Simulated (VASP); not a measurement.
Here is a VASP 6.6.1 calculation.

The input INCAR:

```
  PREC = Accurate
  ENCUT = 600
  EDIFF = 1E-7
  ISMEAR = -1
  SIGMA = 0.08
  LREAL = F
  LASPH = T
  NELM = 80
  ALGO = Normal
  ISIF = 3
  LWAVE = F
  LCHARG = F
  IBRION = 2
  NSW = 60
  EDIFFG = -0.005
  PSTRESS = 350.0
```

KPOINTS

```
regular mesh
0
Gamma
  16 16 16
```

File POSCAR:

```
Cd
1.0
   -2.4304620954      2.4304620954      1.3367541525
    2.4304620954     -2.4304620954      1.3367541525
    2.4304620954      2.4304620954     -1.3367541525
Cd
2
Direct
   -0.3750000000     -0.1250000000     -0.2500000000
    0.3750000000      0.1250000000      0.2500000000
```

Potentials or basis: VASP PAW LDA potentials, release 64 (Cd).

Command:

```bash
$ cat potpaw_LDA.64/Cd/POTCAR > POTCAR
$ mpirun -np 1 vasp_std > vasp.out
```

**Question.** Estimate the band gap on the k mesh.

**Answer.** Zero (bands 12 and 13 overlap by 6.87 eV).

**Question.** Predict the relaxed volume.

**Answer.** 16.89 Å³/atom.

Final structure:
```xyz
2
Lattice="-2.5491 2.5491 1.2996 2.5491 -2.5491 1.2996 2.5491 2.5491 -1.2996" Properties=species:S:1:pos:R:3 pbc="T T T"
Cd    2.5491    1.2745    0.9747
Cd    0.0000    1.2745    0.3249
```

Caveat: the cell is relaxed towards a set pressure, so the run minimises the enthalpy, not the energy.

The LDA cell relaxation behind this (2 atoms in its input) took 34 min (wall time) on one MPI rank of Intel Xeon 8259CL. The host was shared, so the time is rough.
